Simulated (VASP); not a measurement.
Here is a VASP 6.6.1 calculation.

Contents of INCAR:

```
SYSTEM = In16P16F
PREC = Accurate ; ENCUT = 520
EDIFF = 1E-6 ; ISMEAR = -1
SIGMA = 0.01 ; LREAL = Auto
LASPH = .TRUE. ; NELM = 120
ALGO = Normal ; ISIF = 2
LWAVE = .FALSE. ; LCHARG = .FALSE.
GGA = PE ; NELECT = 296.0
NBANDS = 170 ; GGA_COMPAT = .FALSE.
```

The input KPOINTS:

```
Automatic mesh
0
Gamma
  1 1 1
  0.25 0.25 0.25
```

File POSCAR:

```
In16P16F
1.0
   -5.9082634705      5.9082634705     -5.9082634705
    5.9082634705      5.9082634705      5.9082634705
    5.9082634705     -5.9082634705     -5.9082634705
In P F
16 16 1
Direct
   -0.0001642543     -0.0008029220      0.0033966673
   -0.0006627978      0.2521622061      0.7503291708
   -0.0003983623      0.5116555527      0.5006243338
   -0.0008797882      0.7493698061      0.2617669233
    0.2373914845     -0.0121512065      0.7386241054
    0.2490288075      0.2519438720      0.5006647889
    0.2519824898      0.4995043500      0.2506559616
    0.2492798692      0.7492162552      0.0030518340
    0.5017806469     -0.0010079768      0.5005553038
    0.4968925888      0.2469654539      0.2477858209
    0.4972839557      0.4964930294     -0.0016189921
    0.5021064860      0.7495924031      0.7503223686
    0.7495983787      0.0025311974      0.2512338873
    0.7467993321      0.2465945762     -0.0019723746
    0.7494545681      0.4997586321      0.7533762252
    0.7610589334      0.7493094593      0.5006577848
   -0.0008355878      0.0064686810      0.7575206719
   -0.0005051872      0.2543288146      0.5006955346
   -0.0007614172      0.4925235810      0.2434370596
   -0.0004251955      0.7492263936      0.0048841079
    0.2560350247      0.0061358716      0.5002575666
    0.2495721602      0.2495383736      0.2508094882
    0.2496473437      0.4993398790      0.0005232595
    0.2565781125      0.7498078948      0.7576264154
    0.4991266927     -0.0005826979      0.2505919357
    0.4950179401      0.2446544518     -0.0039745095
    0.4992142180      0.4994847495      0.7507062312
    0.5037255197      0.7492704986      0.5004284785
    0.7497295186     -0.0007206270      0.0009160911
    0.7491945305      0.2493926794      0.7504304325
    0.7425136631      0.4924978410      0.5006378717
    0.7426173912      0.7496428788      0.2438799350
   -0.0007992721      0.7495178663      0.5008939386
```

Potentials or basis: VASP PAW PBE potentials, release 64 (In_d, P, F).

Command:

```bash
$ cat potpaw_PBE.64/In_d/POTCAR potpaw_PBE.64/P/POTCAR potpaw_PBE.64/F/POTCAR > POTCAR
$ mpirun -np 1 vasp_std > vasp.out
```

Question: Estimate the largest force.

Answer: 0.023 eV/Å.

Forces in eV/Å, atoms in the order of the input:
```
In  -0.008 -0.003  0.006
In  -0.004 -0.003 -0.002
In  -0.017 -0.009 -0.012
In  -0.003  0.014 -0.006
In   0.004  0.013 -0.010
In   0.000 -0.002 -0.007
In   0.016  0.004  0.008
In  -0.004  0.006  0.006
In   0.009 -0.002  0.002
In   0.002  0.001 -0.008
In   0.001  0.000  0.004
In   0.010 -0.006  0.001
In  -0.004 -0.001 -0.011
In   0.004 -0.013  0.010
In  -0.002 -0.005  0.007
In   0.006 -0.008  0.014
P    0.004  0.001 -0.007
P   -0.002 -0.005  0.003
P    0.005  0.006 -0.005
P    0.005  0.000  0.006
P    0.002  0.007 -0.001
P    0.000  0.000  0.003
P    0.003 -0.007 -0.005
P   -0.003 -0.001  0.000
P   -0.003  0.003 -0.006
P   -0.002  0.002  0.005
P   -0.004  0.003 -0.007
P   -0.004  0.003 -0.001
P   -0.001  0.002  0.007
P    0.005 -0.002 -0.007
P   -0.004 -0.006  0.000
P    0.002 -0.002  0.009
F   -0.015  0.011  0.003
```

Caveat: the k points lie up to 0.75 Å⁻¹ apart; the cell carries a net charge on a neutralising background, which shifts energy and pressure.

Run time: the PBE single point behind this (33 atoms in its input) took 13 min on one MPI rank of Intel Xeon 8259CL. The host was shared with other jobs, which can slow a run.
